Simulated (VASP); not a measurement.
Set up this calculation in VASP 6.6.1, as the native input.

```yaml
Task: relaxation of shape and atoms at fixed volume
Functional: PBE
Potentials_or_basis: VASP PAW PBE potentials, release 64 (Be, Zn, Se)
Cutoff: 600 eV
k_mesh: 10 × 10 × 10
Occupations: gaussian, width 0.02 eV
Spin: no spin polarisation
Dipole_correction: no
Further_INCAR_settings: ALGO = Normal; EDIFF = 1e-06; IBRION = 2; EDIFFG = -0.01; NSW = 50; ISIF = 4
```

The structure of BeZn2Se3 lies in POSCAR:

```
BeZn2Se3
1.0
   -1.9123295413      1.9123295413      8.2369504218
    1.9123295413     -1.9123295413      8.2369504218
    1.9123295413      1.9123295413     -8.2369504218
Be Zn Se
1 2 3
Direct
    0.0000000000      0.0000000000      0.0000000000
    0.6612493094      0.6612493094      0.0000000000
    0.3387506906      0.3387506906      0.0000000000
    0.4283112728      0.9283112728      0.5000000000
    0.0716887272      0.5716887272      0.5000000000
    0.7500000000      0.2500000000      0.5000000000
```

The input as run:

INCAR

```
SYSTEM = BeZn2Se3
  PREC = Accurate
  ENCUT = 600
  EDIFF = 1E-6
  ISMEAR = 0
  SIGMA = 0.02
  LREAL = .False.
  LASPH = .True.
  NELM = 80
  ALGO = Normal
  ISIF = 4
  LWAVE = .False.
  LCHARG = .False.
  GGA = PE
  IBRION = 2
  NSW = 50
  EDIFFG = -0.01
```

KPOINTS

```
regular mesh
0
Gamma
  10 10 10
  0 0 0
```

Potentials or basis: VASP PAW PBE potentials, release 64 (Be, Zn, Se).

Command:

```sh
$ cat potpaw_PBE.64/Be/POTCAR potpaw_PBE.64/Zn/POTCAR potpaw_PBE.64/Se/POTCAR > POTCAR
$ mpirun -np 1 vasp_std > vasp.out
```

It gave:

```
Energy gained by relaxing    : 0.0 meV/atom
Ionic steps                  : 4
Pressure after relaxing      : 4.7 GPa
Largest force after relaxing : 0.008 eV/Å
Band gap on the k mesh       : 2.11 eV
```

Run time: 37 min on 1 thread of Oxide Virtual Turin-like Processor, with other jobs on the host, peak memory 0.99 GiB.
